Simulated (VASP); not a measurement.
# SiHC (P6_3mc) in VASP: further runs, part 2 of 2

VASP 6.6.1. The steps go on from the part before.

## 3. Relaxation of cell and atoms, PBE

The input, INCAR:

```
PREC     = Accurate       # precision mode
ENCUT    = 600            # plane-wave cutoff, eV
EDIFF    = 1E-7           # SCF threshold, eV
ISMEAR   = 0              # smearing method
SIGMA    = 0.1            # smearing width, eV
LREAL    = False          # projectors in reciprocal space
LASPH    = True           # aspherical terms in the spheres
NELM     = 120            # most SCF steps
ALGO     = Normal         # electronic algorithm
ISIF     = 3              # what is computed and relaxed
LWAVE    = False          # write WAVECAR
LCHARG   = False          # write CHGCAR
GGA      = PE             # functional
IBRION   = 2              # ionic algorithm
NSW      = 100            # ionic steps
EDIFFG   = -0.01          # ionic threshold
GGA_COMPAT= False        
NELMIN   = 4
```

The input, KPOINTS:

```
Automatic mesh
0
Gamma
  12 12 6
```

The input, POSCAR:

```
SiHC
1.0
    3.1286895670      0.0000000000      0.0000000000
   -1.5643447835      2.7095246456      0.0000000000
    0.0000000000      0.0000000000      7.3499508613
Si H C
2 2 2
Direct
    0.0000000000      0.0000000000      0.0473302860
    0.0000000000      0.0000000000      0.5473302860
    0.6666666667      0.3333333333      0.8204614955
    0.3333333333      0.6666666667      0.3204614955
    0.6666666667      0.3333333333      0.9768482085
    0.3333333333      0.6666666667      0.4768482085
```

Potentials or basis: VASP PAW PBE potentials, release 64 (Si, H, C).

Started as:

```console
cat potpaw_PBE.64/Si/POTCAR potpaw_PBE.64/H/POTCAR potpaw_PBE.64/C/POTCAR > POTCAR
mpirun -np 1 vasp_std > vasp.out
```

OUTCAR:

```text
PREC = Accurate
   ENCUT = 600
   EDIFF = 1E-7
   ISMEAR = 0
   LREAL = False
   LASPH = True
   NELM = 120
   ISIF = 3
   GGA = PE
   IBRION = 2
   NSW = 100
   EDIFFG = -0.01
   NELMIN = 4

 ion  position               nearest neighbor table
   1  0.000  0.000  0.047-   5 1.88   5 1.88   5 1.88
   2  0.000  0.000  0.547-   6 1.88   6 1.88   6 1.88
   3  0.667  0.333  0.820-   5 1.15
   4  0.333  0.667  0.320-   6 1.15
   5  0.667  0.333  0.977-   3 1.15   1 1.88   1 1.88   1 1.88
   6  0.333  0.667  0.477-   4 1.15   2 1.88   2 1.88   2 1.88

  LATTYP: Found a hexagonal cell.
 ALAT       =     3.1286895670
 C/A-ratio  =     2.3492106532

  Lattice vectors:

 A1 = (   3.1286895670,   0.0000000000,   0.0000000000)
 A2 = (  -1.5643447835,   2.7095246456,   0.0000000000)
 A3 = (   0.0000000000,   0.0000000000,   7.3499508613)

Analysis of symmetry for initial positions (statically):
=====================================================================
 Subroutine PRICEL returns:
 Original cell was already a primitive cell.

 Routine SETGRP: Setting up the symmetry group for a
 hexagonal supercell.

 Subroutine GETGRP returns: Found 12 space group operations
 (whereof  6 operations were pure point group operations)
 out of a pool of 24 trial point group operations.

The static configuration has the point symmetry C_3v.
 The point group associated with its full space group is C_6v.
[... 373 lines left out ...]

 number of electron      18.0000000 magnetization

 Free energy of the ion-electron system (eV)
  ---------------------------------------------------
  ext. energy  EPLUGINS =         0.00000000
  ---------------------------------------------------
  free energy    TOTEN  =       -33.73743818 eV

  energy without entropy =      -33.72769552  energy(sigma->0) =      -33.73256685

 E-fermi :   5.6818     XC(G=0):  -9.9253

 val. band max:        5.6554104806   @ k =   0.2500   0.2500   0.5000
 cond. band min:       5.6856529889   @ k =   0.3333   0.3333   0.5000
 fundamental gap:      0.0302425083
 Fermi energy:         5.6818020644

 k-point     1 :       0.0000    0.0000    0.0000
  band No.  band energies     occupation
      1      -9.8917      2.00000
      2      -9.2226      2.00000
      3      -3.7352      2.00000
      4      -0.7759      2.00000
      5       3.5105      2.00000
      6       3.5105      2.00000
      7       3.5223      2.00000
      8       3.5223      2.00000
      9       3.8760      2.00000
     10       7.8914      0.00000
     11       9.2997      0.00000
     12       9.5259      0.00000
     13      11.6422      0.00000
[... 354 lines left out ...]
  band No.  band energies     occupation
      1      -8.2751      2.00000
      2      -7.8188      2.00000
      3      -2.5520      2.00000
      4      -1.7400      2.00000
      5      -0.7675      2.00000
      6       0.0678      2.00000
      7       2.1886      2.00000
      8       2.3701      2.00000
      9       5.4086      1.99989
     10       5.8890      0.00338
     11       8.3550      0.00000
     12       8.8780      0.00000
     13      10.8979      0.00000

 [... further k-points ...]

------------------------ aborting loop because EDIFF is reached ----------------------------------------

  FORCE on cell =-STRESS in cart. coord.  units (eV):
  Direction    XX          YY          ZZ          XY          YZ          ZX
  --------------------------------------------------------------------------------------
  -------------------------------------------------------------------------------------
  Total        0.0153606      0.0153606     -0.0013897      0.0000000      0.0000000     -0.0000000
  in kB        0.3960289      0.3960289     -0.0358290      0.0000000      0.0000000     -0.0000000
  external PRESSURE =       0.2520762 kB  Pullay stress =       0.0000000 kB
[... 21 lines left out ...]
  FREE ENERGIE OF THE ION-ELECTRON SYSTEM (eV)
  ---------------------------------------------------
  free  energy   TOTEN  =       -33.7374381841 eV

  energy  without entropy=      -33.7276955190  energy(sigma->0) =      -33.73256685

 reached required accuracy - stopping structural energy minimisation
```

OSZICAR:

```text
N       E                     dE             d eps       ncg     rms          rms(c)
DAV:   1     0.522895086182E+02    0.52290E+02   -0.87169E+03  1976   0.132E+03
DAV:   2    -0.322710999711E+02   -0.84561E+02   -0.80269E+02  2666   0.207E+02
DAV:   3    -0.377568840636E+02   -0.54858E+01   -0.53900E+01  2639   0.534E+01
DAV:   4    -0.378523156287E+02   -0.95432E-01   -0.95320E-01  2436   0.801E+00
[... 98 lines left out ...]
DAV:   1    -0.337374843141E+02   -0.72755E-04   -0.25894E-03  2041   0.405E-01    0.287E-02
DAV:   2    -0.337374513826E+02    0.32932E-04   -0.13327E-04  2441   0.902E-02    0.164E-02
DAV:   3    -0.337374383121E+02    0.13071E-04   -0.63136E-05  2441   0.568E-02    0.560E-03
DAV:   4    -0.337374382416E+02    0.70501E-07   -0.78864E-06  2316   0.214E-02    0.329E-03
DAV:   5    -0.337374381841E+02    0.57477E-07   -0.66853E-07  2576   0.632E-03
  12 F= -.33737438E+02 E0= -.33732567E+02  d E =-.265555E-04
```

CONTCAR:

```text
SiHC
   1.00000000000000
     3.1382227454451934   -0.0000000000000000   -0.0000000000000000
    -1.5691113727225967    2.7177806203125545    0.0000000000000000
     0.0000000000000000   -0.0000000000000000    7.2860836345088495
  Si              H               C
     2     2     2
Direct
     0.0000000000000000    0.0000000000000000    0.0473971814681091
     0.0000000000000000    0.0000000000000000    0.5473971814681089
     0.6666666667000030    0.3333333332999970    0.8202010057049532
     0.3333333332999970    0.6666666667000030    0.3202010057049534
     0.6666666667000030    0.3333333332999970    0.9770418028269352
     0.3333333332999970    0.6666666667000030    0.4770418028269351

  0.00000000E+00  0.00000000E+00  0.00000000E+00
  0.00000000E+00  0.00000000E+00  0.00000000E+00
  0.00000000E+00  0.00000000E+00  0.00000000E+00
  0.00000000E+00  0.00000000E+00  0.00000000E+00
  0.00000000E+00  0.00000000E+00  0.00000000E+00
  0.00000000E+00  0.00000000E+00  0.00000000E+00
```

It took 17 min on 1 thread of AMD EPYC 7R13, shared host; peak memory 0.23 GiB.

What came out:

```yaml
Free_energy: -33.7374 eV
Relaxed_volume: 10.36 Å³/atom
Relaxed_cell: a = 3.138 Å, b = 3.138 Å, c = 7.286 Å, α = 90.00°, β = 90.00°, γ = 120.00°
Space_group_after_relaxing_to_0.1_Å: P6_3mc (No. 186)
Energy_gained_by_relaxing: 0.4 meV/atom
Ionic_steps: 12
Pressure_after_relaxing: 0.0 GPa
Band_gap_on_the_k_mesh: zero (bands 9 and 10 overlap by 1.04 eV)
```

Step by step:
```tsv
step	energy change (eV)	largest force (eV/Å)	pressure (GPa)	volume (Å³)
1	0.0000	0.1159	0.25	62.31
2	-0.0003	0.2127	0.16	62.46
3	-0.0013	0.0587	0.20	62.39
4	-0.0018	0.0163	-0.15	62.51
5	-0.0018	0.0132	-0.21	62.53
6	-0.0019	0.0120	-0.06	62.45
7	-0.0019	0.0157	-0.03	62.43
8	-0.0019	0.0143	-0.02	62.40
9	-0.0020	0.0138	-0.01	62.28
10	-0.0020	0.0338	0.02	62.06
11	-0.0021	0.0236	0.01	62.17
12	-0.0021	0.0006	0.03	62.14
```

Final structure:
```
Si H C
1.0
     3.13822    0.00000    0.00000
    -1.56911    2.71778    0.00000
     0.00000    0.00000    7.28608
Si H C
2 2 2
Direct
  0.00000 0.00000 0.04740
  0.00000 0.00000 0.54740
  0.66667 0.33333 0.82020
  0.33333 0.66667 0.32020
  0.66667 0.33333 0.97704
  0.33333 0.66667 0.47704
```
